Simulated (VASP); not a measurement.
## Mn: relaxation of cell and atoms with PBEsol

Crystal: Mn.

```xyz
2
Lattice="2.4509 0.0000 0.0000 -1.2255 2.1226 0.0000 0.0000 0.0000 3.9746" Properties=species:S:1:pos:R:3 pbc="T T T"
Mn    0.0000    1.4151    0.9937
Mn    1.2255    0.7075    2.9810
```

```json
{"Program": "VASP 6.6.1", "Task": "relaxation of cell and atoms", "Functional": "PBEsol", "Potentials or basis": "VASP PAW PBE potentials, release 64 (Mn_pv)", "Cutoff": "600 eV", "k mesh": "18 × 18 × 10", "Occupations": "gaussian, width 0.1 eV", "Spin": "no spin polarisation", "Dipole correction": "no", "Further INCAR settings": "ALGO = Normal; EDIFF = 1e-06; IBRION = 2; EDIFFG = -0.01; NSW = 80; ISIF = 3"}
```

The relaxed volume is 10.32 Å³/atom. The relaxed cell is a = 2.452 Å, b = 2.452 Å, c = 3.962 Å, α = 90.00°, β = 90.00°, γ = 120.00°. The space group after relaxing (to 0.05 Å) is P6_3/mmc (No. 194). The energy gained by relaxing is 0.1 meV/atom, the ionic steps are 4 and the pressure after relaxing is 0.0 GPa. The band gap on the k mesh is zero (band 13 reaches 11.99 eV, above the bottom of band 14 at 9.69 eV).

Stress tensor (GPa, compression positive):
```
-0.09  0.00  0.00
 0.00 -0.09  0.00
 0.00  0.00  0.12
```

Step by step:
```tsv
step	energy change (eV)	largest force (eV/Å)	pressure (GPa)	volume (Å³)
1	0.0000	0.0000	-0.68	20.68
2	0.0001	0.0000	1.24	20.55
3	-0.0002	0.0000	0.20	20.61
4	-0.0003	0.0000	-0.02	20.63
```

Final structure:
```
CELL_PARAMETERS angstrom
2.45209 0.00000 0.00000
-1.22605 2.12358 0.00000
0.00000 0.00000 3.96240
ATOMIC_POSITIONS crystal
Mn 0.33333 0.66667 0.25000
Mn 0.66667 0.33333 0.75000
```

Levels at points of the mesh, in eV from the Fermi level:
| k point | band 10 | band 11 | band 12 | band 13 | band 14 | band 15 | band 16 | band 17 |
| --- | --- | --- | --- | --- | --- | --- | --- | --- |
| (0.00, 0.00, 0.00) | -1.00 | -1.00 | -0.50 | -0.50 | 0.04 | 0.04 | 0.82 | 1.71 |
| (0.50, 0.00, 0.00) | -1.38 | -1.24 | -0.97 | -0.42 | 1.93 | 2.10 | 2.17 | 3.79 |
| (0.00, 0.00, 0.50) | -1.60 | -1.09 | -1.09 | -1.09 | -1.09 | 1.27 | 1.27 | 1.27 |
| (0.50, 0.00, 0.50) | -2.79 | 0.20 | 0.20 | 0.92 | 0.92 | 2.07 | 2.07 | 3.35 |

Run time: 4.3 min on 1 thread of Intel Xeon 8259CL, on a shared host, peak memory 0.2 GiB.

Caveat: the PAW data sets were made with another functional, which shifts forces and pressure a little; the run has no spin polarisation. Spin polarisation is off, so any magnetic state and its effect on volume and gap are missing.
